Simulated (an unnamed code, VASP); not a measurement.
## One calculation of Ge, two programs

INCAR

```
AGGAC = 1.0 ; AGGAX = 1.0
ALDAC = 0.0 ; ALDAX = 1.0
ALGO = Normal ; EDIFF = 1E-6
EDIFFG = -0.01 ; ENCUT = 600
GGA = B5 ; IBRION = 2
ISIF = 3 ; ISMEAR = 1
IVDW = 12 ; LASPH = True
LCHARG = False ; LREAL = False
LWAVE = False ; NELM = 80
NSW = 80 ; PREC = Accurate
SIGMA = 0.1 ; VDW_A1 = 0.4298
VDW_A2 = 4.2359 ; VDW_S6 = 1.0
VDW_S8 = 2.6996
```

Contents of KPOINTS:

```
k-points
0
Gamma
  12 12 12
```

File POSCAR:

```
Ge
1.0
   -2.5744900000      2.5744900000      1.3974130000
    2.5744900000     -2.5744900000      1.3974130000
    2.5744900000      2.5744900000     -1.3974130000
Ge
2
Direct
    0.2500000000      0.7500000000      0.5000000000
    0.5000000000      0.5000000000      0.0000000000
```

Input for the unnamed code:

```yaml
crystal:
  lattice:
    - [-2.57449, 2.57449, 1.397413]
    - [2.57449, -2.57449, 1.397413]
    - [2.57449, 2.57449, -1.397413]
  atoms:
    - { symbol: Ge, position: [0.25, 0.75, 0.5] }
    - { symbol: Ge, position: [0.5, 0.5, 0.0] }
basis:
  ecutwfc: 600.0
kpoints:
  mp_grid:
    grid: [12, 12, 12]
hamiltonian:
  xc: blyp
  dispersion: d3bj
scf:
  occupations:
    method: cold
    width: 0.1
relax:
  f_tol: 0.01
  cell: {}
```

Alike in both runs: task relaxation of cell and atoms; functional BLYP; dispersion D3(BJ); k mesh 12 × 12 × 12; no spin polarisation.

```csv
,VASP,unnamed code
version,VASP 6.6.1,unnamed code
potentials or method,"VASP PAW PBE potentials, release 64 (Ge_d), cutoff 600 eV","plane waves, PAW"
occupations,"methfessel-paxton of order 1, width 0.1 eV","cold, width 0.1 eV"
valence electrons in the cell,28,28
```

```tsv
	VASP	unnamed code	unnamed code less VASP
relaxed volume (Å³/atom)	19.20	19.18	-0.020
relaxed length of the cell vector where the two differ most in proportion (Å)	3.932	3.932	-0.0004
```

VASP's potentials were made for PBE, not for BLYP.

Cost of the runs:

- unnamed code: 42 s of wall time on 1 thread of an Arm Neoverse V1.

Each run was timed once on a host shared with other jobs, which can slow it. The unnamed code's time covers its whole relaxation, of 6 steps. The unnamed code was a development build.
